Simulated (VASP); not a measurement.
# CdTe (Imm2) in VASP: single point with PBEsol

Aim: the single point of CdTe with PBEsol.

Everything below comes from runs of VASP 6.6.1. Logs are shortened: lines on timing, memory, paths and dates and some standing lists are left out, and cuts for length are marked.

**1. The cell of the first run**

Symmetry: Imm2, No. 44, orthorhombic system. The conventional cell has a = 4.590 Å, b = 4.635 Å, c = 6.445 Å, α = 90.00°, β = 90.00°, γ = 90.00°. Cd (site symmetry mm2) has 4 Te at 2.81 to 2.82 Å within 3.7 Å. Within 3.7 Å of Te (site symmetry mm2) lie 4 Cd at 2.81 to 2.82 Å.

**2. Single point, PBEsol**

The input, INCAR:

```
ALGO = Normal
EDIFF = 1E-6
ENCUT = 500
GGA = PS
GGA_COMPAT = F
ISIF = 2
ISMEAR = 0
LASPH = T
LCHARG = F
LREAL = F
LWAVE = F
NBANDS = 16
NELM = 120
PREC = Accurate
SIGMA = 0.01
```

The input, KPOINTS:

```
k-points
0
Gamma
  4 4 4
```

The input, POSCAR:

```
CdTe
1.0
    0.0159954610      3.2617319251      3.2227306374
    3.2617319251      0.0159954610      3.2227306374
    3.2777273861      3.2777273861      0.0000000000
Cd Te
1 1
Direct
    0.0009849172      0.0009849172     -0.0009849172
    0.2490150828      0.2490150828      0.2509849172
```

Potentials or basis: VASP PAW PBE potentials, release 64 (Cd, Te).

Command:

```sh
> cat potpaw_PBE.64/Cd/POTCAR potpaw_PBE.64/Te/POTCAR > POTCAR
> mpirun -np 1 vasp_std > vasp.out
```

OUTCAR:

```text
EDIFF = 1E-6
   ENCUT = 500
   GGA = PS
   ISIF = 2
   ISMEAR = 0
   LASPH = T
   LREAL = F
   NELM = 120
   PREC = Accurate

 ion  position               nearest neighbor table
   1  0.001  0.001  0.999-   2 2.81   2 2.81   2 2.82   2 2.82
   2  0.249  0.249  0.251-   1 2.81   1 2.81   1 2.82   1 2.82

  LATTYP: Found a body centered orthorhombic cell.
 ALAT       =     4.5901645274
 B/A-ratio  =     1.0098562907
 C/A-ratio  =     1.4041895963

  Lattice vectors:

 A1 = (   3.2617319251,   0.0159954610,  -3.2227306374)
 A2 = (  -3.2617319251,  -0.0159954610,  -3.2227306374)
 A3 = (   0.0159954610,   3.2617319251,   3.2227306374)

Analysis of symmetry for initial positions (statically):
=====================================================================
 Subroutine PRICEL returns:
 Original cell was already a primitive cell.

 Routine SETGRP: Setting up the symmetry group for a
 body centered orthorhombic supercell.

 Subroutine GETGRP returns: Found  4 space group operations
 (whereof  4 operations were pure point group operations)
 out of a pool of  8 trial point group operations.

The static configuration has the point symmetry C_2v.

Analysis of symmetry for dynamics (positions and initial velocities):
=====================================================================
 Subroutine PRICEL returns:
 Original cell was already a primitive cell.

 Routine SETGRP: Setting up the symmetry group for a
 body centered orthorhombic supercell.

 Subroutine GETGRP returns: Found  4 space group operations
 (whereof  4 operations were pure point group operations)
 out of a pool of  8 trial point group operations.

The dynamic configuration has the point symmetry C_2v.

 Subroutine INISYM returns: Found  4 space group operations
 (whereof  4 operations are pure point group operations),
 and found     1 'primitive' translations

----------------------------------------------------------------------------------------

                                     Primitive cell

  volume of cell :      68.5709

  direct lattice vectors                    reciprocal lattice vectors
     0.015995461  3.261731925  3.222730637    -0.154048243  0.154048243  0.155147934
     3.261731925  0.015995461  3.222730637     0.154048243 -0.154048243  0.155147934
     3.277727386  3.277727386  0.000000000     0.152544718  0.152544718 -0.155147934

  length of vectors
     4.585318284  4.585318284  4.635406523     0.267455798  0.267455798  0.265726671

  position of ions in fractional coordinates (direct lattice)
     0.000984917  0.000984917  0.999015083
     0.249015083  0.249015083  0.250984917

  ion indices of the primitive-cell ions
   primitive index   ion index
                 1           1
                 2           2

----------------------------------------------------------------------------------------

 KPOINTS: k-points

Automatic generation of k-mesh.
 Grid dimensions read from file:
 generate k-points for:    4    4    4

 Generating k-lattice:

  Cartesian coordinates                     Fractional coordinates (reciprocal lattice)
    -0.038512061  0.038512061  0.038786983     0.250000000  0.000000000  0.000000000
     0.038512061 -0.038512061  0.038786983     0.000000000  0.250000000  0.000000000
     0.038136180  0.038136180 -0.038786983    -0.000000000 -0.000000000  0.250000000

  Length of vectors
     0.066863949  0.066863949  0.066431668

  Shift w.r.t. Gamma in fractional coordinates (k-lattice)
     0.000000000  0.000000000  0.000000000

 Subroutine IBZKPT returns following result:
 ===========================================

 Found     18 irreducible k-points:

 Following reciprocal coordinates:
            Coordinates               Weight
  0.000000  0.000000  0.000000      1.000000
  0.250000  0.000000  0.000000      4.000000
  0.500000  0.000000  0.000000      2.000000
  0.250000  0.250000  0.000000      2.000000
  0.500000  0.250000  0.000000      4.000000
 -0.250000  0.250000  0.000000      2.000000
[... 10 lines left out ...]
  0.250000  0.250000  0.500000      2.000000
 -0.250000  0.250000  0.500000      2.000000
   k-points           NKPTS =     18   k-points in BZ     NKDIM =     18   number of bands    NBANDS=     16
   number of dos      NEDOS =    301   number of ions     NIONS =      2
   total plane-waves  NPLWV =  46656
   dimension x,y,z NGX =    36 NGY =   36 NGZ =   36
   dimension x,y,z NGXF=    72 NGYF=   72 NGZF=   72
   ions per type =               1   1
   NGX,Y,Z   is equivalent  to a cutoff of  13.05, 13.05, 12.91 a.u.
   NGXF,Y,Z  is equivalent  to a cutoff of  26.10, 26.10, 25.82 a.u.
 SYSTEM =  unknown system
   PREC   = accura    normal or accurate (medium, high low for compatibility)
   ISTART =      0    job   : 0-new  1-cont  2-samecut
   ICHARG =      2    charge: 1-file 2-atom 10-const
   ISPIN  =      1    spin polarized calculation?
   LNONCOLLINEAR =      F non collinear calculations
   LSORBIT =      F    spin-orbit coupling
   LASPH  =      T    aspherical Exc in radial PAW
   ENCUT  =  500.0 eV  36.75 Ry    6.06 a.u.   8.36  8.36  8.45*2*pi/ulx,y,z
   NELM   =    120;   NELMIN=  2; NELMDL= -5     # of ELM steps
   EDIFF  = 0.1E-05   stopping-criterion for ELM
   LREAL  =      F    real-space projection
   EDIFFG = 0.1E-04   stopping-criterion for IOM
   NSW    =      0    number of steps for IOM
   IBRION =     -1    ionic relax: 0-MD 1-quasi-New 2-CG
   NFREE  =      0    steps in history (QN), initial steepest desc. (CG)
   ISIF   =      2    stress and relaxation
   ISYM   =      2    0-nonsym 1-usesym 2-fastsym
   POTIM  = 0.5000    time-step for ionic-motion
   TEBEG  =    0.0;   TEEND  =   0.0 temperature during run
   PSTRESS=    0.0 pullay stress
   NELECT =      18.0000    total number of electrons
   NUPDOWN=      -1.0000    fix difference up-down
   EMIN   =  10.00;   EMAX   =-10.00  energy-range for DOS
   EFERMI =   0.00;   METHOD = LEGACY
   ISMEAR =     0;   SIGMA  =   0.01  broadening in eV -4-tet -1-fermi 0-gaus
   EFERMI_NEDOS =   21; number of points for ismear=-14 and -15
   IALGO  =     38    algorithm
   IMIX   =      4    mixing-type and parameters
     AMIX     =   0.40;   BMIX     =  1.00
     AMIX_MAG =   1.60;   BMIX_MAG =  1.00
  volume/ion in A,a.u.               =      34.29       231.37
  Fermi-wavevector in a.u.,A,eV,Ry     =   1.048220  1.980848 14.949598  1.098764
  Thomas-Fermi vector in A             =   2.183132
   LORBIT       =      0    0 simple, 1 ext, 2 COOP (PROOUT), +10 PAW based schemes
   GGA     = PS    functional components
   LHFCALC =     F    Hartree Fock is set to
   AEXX    =    0.0000 exact exchange contribution
   IVDW    =     0    specifies the selected vdW correction
   LEPSILON=     F    determine dielectric tensor
   LRPA    =     F    only Hartree local field effects (RPA)
 non-spin polarized calculation
 Gauss-broadening in eV      SIGMA  =   0.01
  energy-cutoff  :      500.00
  volume of cell :       68.57
 maximum number of plane-waves:      1783
 NGX is ok and might be reduce to    36
   NGX = 17   NGY = 17   NGZ = 17

 number of electron      17.9999999 magnetization

 Free energy of the ion-electron system (eV)
  ---------------------------------------------------
  ext. energy  EPLUGINS =         0.00000000
  ---------------------------------------------------
  free energy    TOTEN  =        -5.42290153 eV

  energy without entropy =       -5.42290153  energy(sigma->0) =       -5.42290153

 E-fermi :   2.2486     XC(G=0):  -8.7343

 val. band max:        2.1964857759   @ k =   0.0000   0.0000   0.0000
 cond. band min:       2.7960449009   @ k =   0.0000   0.0000   0.0000
 fundamental gap:      0.5995591250
 Fermi energy:         2.2485988230

 k-point     1 :       0.0000    0.0000    0.0000
  band No.  band energies     occupation
      1      -8.9923      2.00000
      2      -6.0922      2.00000
      3      -6.0903      2.00000
      4      -6.0884      2.00000
      5      -5.8346      2.00000
      6      -5.8327      2.00000
[... 8 lines left out ...]
     15      11.4044      0.00000
     16      11.5662      0.00000

 k-point     2 :       0.2500    0.0000    0.0000
  band No.  band energies     occupation
      1      -8.7902      2.00000
      2      -6.0565      2.00000
      3      -6.0537      2.00000
      4      -5.8942      2.00000
      5      -5.8346      2.00000
      6      -5.8333      2.00000
[... 8 lines left out ...]
     15      10.4771      0.00000
     16      10.5898      0.00000

 k-point     3 :       0.5000    0.0000    0.0000
  band No.  band energies     occupation
      1      -8.5908      2.00000
      2      -6.0295      2.00000
      3      -6.0268      2.00000
      4      -5.8244      2.00000
      5      -5.8242      2.00000
      6      -5.4824      2.00000
[... 8 lines left out ...]
     15      12.3928      0.00000
     16      12.4337      0.00000

 k-point     4 :       0.2500    0.2500    0.0000
  band No.  band energies     occupation
      1      -8.7241      2.00000
      2      -6.0150      2.00000
      3      -6.0146      2.00000
      4      -5.9362      2.00000
      5      -5.8186      2.00000
      6      -5.7999      2.00000
[... 8 lines left out ...]
     15      11.9531      0.00000
     16      12.7048      0.00000

 k-point     5 :       0.5000    0.2500    0.0000
  band No.  band energies     occupation
      1      -8.5303      2.00000
      2      -5.9961      2.00000
      3      -5.9765      2.00000
      4      -5.8755      2.00000
      5      -5.8173      2.00000
      6      -5.4259      2.00000
[... 8 lines left out ...]
     15      12.5972      0.00000
     16      13.1299      0.00000

 k-point     6 :      -0.2500    0.2500    0.0000
  band No.  band energies     occupation
      1      -8.5938      2.00000
      2      -6.0119      2.00000
      3      -6.0099      2.00000
      4      -5.8421      2.00000
      5      -5.8398      2.00000
      6      -5.5610      2.00000
[... 8 lines left out ...]
     15      11.5980      0.00000
     16      13.2643      0.00000

 k-point     7 :       0.5000    0.5000    0.0000
  band No.  band energies     occupation
      1      -8.4685      2.00000
      2      -5.9404      2.00000
      3      -5.9303      2.00000
      4      -5.9273      2.00000
      5      -5.8025      2.00000
      6      -5.3398      2.00000
[... 8 lines left out ...]
     15      12.9354      0.00000
     16      13.6138      0.00000

 k-point     8 :       0.0000    0.0000    0.2500
  band No.  band energies     occupation
      1      -8.7930      2.00000
      2      -6.0559      2.00000
      3      -6.0542      2.00000
      4      -5.8981      2.00000
      5      -5.8341      2.00000
      6      -5.8338      2.00000
[... 8 lines left out ...]
     15      10.5590      0.00000
     16      10.5637      0.00000

 k-point     9 :       0.2500    0.0000    0.2500
  band No.  band energies     occupation
      1      -8.7278      2.00000
      2      -6.0161      2.00000
      3      -6.0114      2.00000
      4      -5.9338      2.00000
      5      -5.8191      2.00000
      6      -5.8090      2.00000
[... 8 lines left out ...]
     15      12.0440      0.00000
     16      12.6272      0.00000
[... 58 lines left out ...]
 k-point    13 :      -0.2500    0.5000    0.2500
  band No.  band energies     occupation
      1      -8.4724      2.00000
      2      -5.9714      2.00000
      3      -5.9623      2.00000
      4      -5.8631      2.00000
      5      -5.8336      2.00000
      6      -5.2692      2.00000
[... 8 lines left out ...]
     15      13.2567      0.00000
     16      13.3550      0.00000

 k-point    14 :       0.0000    0.0000    0.5000
  band No.  band energies     occupation
      1      -8.5955      2.00000
      2      -6.0297      2.00000
      3      -6.0260      2.00000
      4      -5.8273      2.00000
      5      -5.8231      2.00000
      6      -5.4952      2.00000
[... 8 lines left out ...]
     15      12.2799      0.00000
     16      12.4835      0.00000

 k-point    15 :       0.2500    0.0000    0.5000
  band No.  band energies     occupation
      1      -8.5354      2.00000
      2      -5.9960      2.00000
      3      -5.9755      2.00000
      4      -5.8731      2.00000
      5      -5.8189      2.00000
      6      -5.4427      2.00000
[... 8 lines left out ...]
     15      12.5608      0.00000
     16      13.0801      0.00000

 k-point    16 :       0.5000    0.0000    0.5000
  band No.  band energies     occupation
      1      -8.4730      2.00000
      2      -5.9366      2.00000
      3      -5.9324      2.00000
      4      -5.9249      2.00000
      5      -5.8036      2.00000
      6      -5.3599      2.00000
[... 8 lines left out ...]
     15      12.9605      0.00000
     16      13.6107      0.00000

 k-point    17 :       0.2500    0.2500    0.5000
  band No.  band energies     occupation
      1      -8.5991      2.00000
      2      -6.0127      2.00000
      3      -6.0078      2.00000
      4      -5.8417      2.00000
      5      -5.8404      2.00000
      6      -5.5749      2.00000
[... 8 lines left out ...]
     15      11.4114      0.00000
     16      13.1957      0.00000

 k-point    18 :      -0.2500    0.2500    0.5000
  band No.  band energies     occupation
      1      -8.4748      2.00000
      2      -5.9672      2.00000
      3      -5.9662      2.00000
      4      -5.8626      2.00000
      5      -5.8329      2.00000
      6      -5.2759      2.00000
[... 8 lines left out ...]
     15      13.0819      0.00000
     16      13.3000      0.00000

------------------------ aborting loop because EDIFF is reached ----------------------------------------

  FORCE on cell =-STRESS in cart. coord.  units (eV):
  Direction    XX          YY          ZZ          XY          YZ          ZX
  --------------------------------------------------------------------------------------
  -------------------------------------------------------------------------------------
  Total        0.0745448      0.0745448      0.1613269     -0.0807500      0.0000000      0.0000000
  in kB        1.7417582      1.7417582      3.7694430     -1.8867433      0.0000000      0.0000000
  external PRESSURE =       2.4176531 kB  Pullay stress =       0.0000000 kB

 VOLUME and BASIS-vectors are now :
 -----------------------------------------------------------------------------
  energy-cutoff  :      500.00
  volume of cell :       68.57
      direct lattice vectors                 reciprocal lattice vectors
     0.015995461  3.261731925  3.222730637    -0.154048243  0.154048243  0.155147934
     3.261731925  0.015995461  3.222730637     0.154048243 -0.154048243  0.155147934
     3.277727386  3.277727386  0.000000000     0.152544718  0.152544718 -0.155147934

 POSITION                                       TOTAL-FORCE (eV/Angst)
 -----------------------------------------------------------------------------------
      3.27773      3.27773      0.00635         0.000000      0.000000     -0.000504
      1.63886      1.63886      1.60502        -0.000000     -0.000000      0.000504
 -----------------------------------------------------------------------------------
    total drift:                                0.000000      0.000000      0.000204

  FREE ENERGIE OF THE ION-ELECTRON SYSTEM (eV)
  ---------------------------------------------------
  free  energy   TOTEN  =        -5.4229015312 eV

  energy  without entropy=       -5.4229015312  energy(sigma->0) =       -5.42290153
```

Wall time 27 s (1 thread of AMD EPYC 7R43 (Zen 3), shared host); peak memory 0.18 GiB.

What came out:

* Free energy: -5.4229 eV
* Pressure: 0.2 GPa
* Band gap on the k mesh: 0.60 eV

Levels at points of the mesh, in eV from the valence-band top:
```tsv
k point	band 6	band 7	band 8	band 9	band 10	band 11	band 12	band 13
(0.00, 0.00, 0.00)	-8.03	-0.06	-0.01	0.00	0.60	4.46	4.50	4.55
(0.50, 0.00, 0.00)	-7.68	-4.46	-0.86	-0.77	1.65	5.03	5.11	6.88
(0.50, 0.50, 0.00)	-7.54	-4.31	-1.97	-1.88	2.39	2.54	8.72	8.98
(0.00, 0.00, 0.50)	-7.69	-4.48	-0.80	-0.77	1.72	5.08	5.14	6.90
(0.50, 0.00, 0.50)	-7.56	-4.37	-1.88	-1.86	2.48	2.59	8.61	8.97
```

Caveat: the k points lie up to 0.42 Å⁻¹ apart; the PAW data sets were made with another functional, which shifts forces and pressure a little; spin-orbit coupling is left out, which moves the levels of the heavy elements.
